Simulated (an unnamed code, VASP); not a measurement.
## PtS2 in VASP and in the unnamed code

```
CELL_PARAMETERS angstrom
3.54320 0.00000 0.00000
-1.77160 3.06850 0.00000
0.00000 0.00000 5.03880
ATOMIC_POSITIONS crystal
Pt 0.00000 0.00000 0.00000
S 0.66667 0.33333 0.77300
S 0.33333 0.66667 0.22700
```

Alike in both runs: functional PBE; k mesh 9 × 9 × 5; occupations fermi-dirac, width 0.05 eV; no spin polarisation; Hubbard terms Pt d U = 6.0 eV.

|  | VASP | unnamed code |
| --- | --- | --- |
| version | VASP 6.6.1 | unnamed code |
| potentials or method | VASP PAW PBE potentials, release 64 (Pt, S) | unnamed-code PAW |
| plane-wave cutoff (eV) | 520 | 420 |
| valence electrons in the cell | 22 | 30 |
| task | single point | band structure |

|  | VASP | unnamed code | unnamed code less VASP |
| --- | --- | --- | --- |
| gap on the k mesh at the Fermi level (eV) | 0.83 | 0.88 | +0.055 |
| least direct gap on the mesh (eV) | 0.99 | 1.02 | +0.023 |
| pressure (GPa) | 5.7 | 12.4 | +6.76 |
| traceless stress, the component that is largest in VASP (GPa) | 1.47 | -1.18 | -2.653 |
| rms of the force components (eV/Å) | 0.365 | 0.664 | +0.2997 |

The programs project onto different local orbitals, so the same U acts differently, and such runs can settle in different states. Atom by atom the forces differ by 0.300 eV/Å (rms over components). VASP's potentials hold 22 valence electrons a cell and the unnamed code's 30, so a difference there can come from the potentials and not from the codes.

Neither program's run includes spin-orbit coupling.

Run times:

- unnamed code: 4.9 s of wall time on 2 threads of an Arm Neoverse V1, started by `dft run input.yaml --threads 2 --pin off --max-ram 5632MiB --backend cpu --events-out ev --progress --plain --runs-dir out`.

Each time is that of a single run on a shared host, so it is rough. A time includes anything else that the run computed. The unnamed code was a development build.
